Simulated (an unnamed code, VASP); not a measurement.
**One calculation of Ag3WS4, two programs**

```
Ag W S
1.0
     5.20976    0.00000    0.00000
     0.00000    5.20976    0.00000
     0.00000    0.00000    5.20976
Ag W S
3 1 4
Direct
  0.50000 0.50000 0.00000
  0.50000 0.00000 0.50000
  0.00000 0.50000 0.50000
  0.00000 0.00000 0.00000
  0.50000 0.50000 0.50000
  0.00000 0.00000 0.50000
  0.00000 0.50000 0.00000
  0.50000 0.00000 0.00000
```

Alike in both runs: functional PBE; k mesh 8 × 8 × 8; occupations gaussian, width 0.1 eV; no spin polarisation.

The unnamed code relaxed the structure, and its values are those at the end. VASP's run is a single point on that final structure, the one shown.

|  | VASP | unnamed code |
| --- | --- | --- |
| version | VASP 6.6.1 | unnamed code |
| potentials or method | VASP PAW PBE potentials, release 64 (Ag, W_sv, S) | scalar-relativistic, plane waves, PAW |
| plane-wave cutoff (eV) | 520 | 420 |
| valence electrons in the cell | 71 | 95 |

|  | VASP | unnamed code | unnamed code less VASP |
| --- | --- | --- | --- |
| gap on the k mesh at the Fermi level (eV) | none | none | - |
| pressure (GPa) | -0.1 | 0.0 | +0.11 |

A gap of «none» marks a metal or a gap that the smearing closes. The functional is the same, so the differences come from potentials, cutoffs and numerics. VASP's potentials hold 71 valence electrons a cell and the unnamed code's 95, so a difference there can come from the potentials and not from the codes.

Neither program's run includes spin-orbit coupling.

Cost of the runs:

- unnamed code: 70 s of wall time on 1 thread of an Arm Neoverse V1, started by `dft run input.yaml --threads 1 --pin off --max-ram 2048MiB --backend cpu --events-out ev --progress --plain --runs-dir out`.

Each run was timed once on a shared host, so it is rough. The unnamed code's time covers its whole relaxation, of 4 steps. The unnamed code was a development build. These times show the scale of the cost.
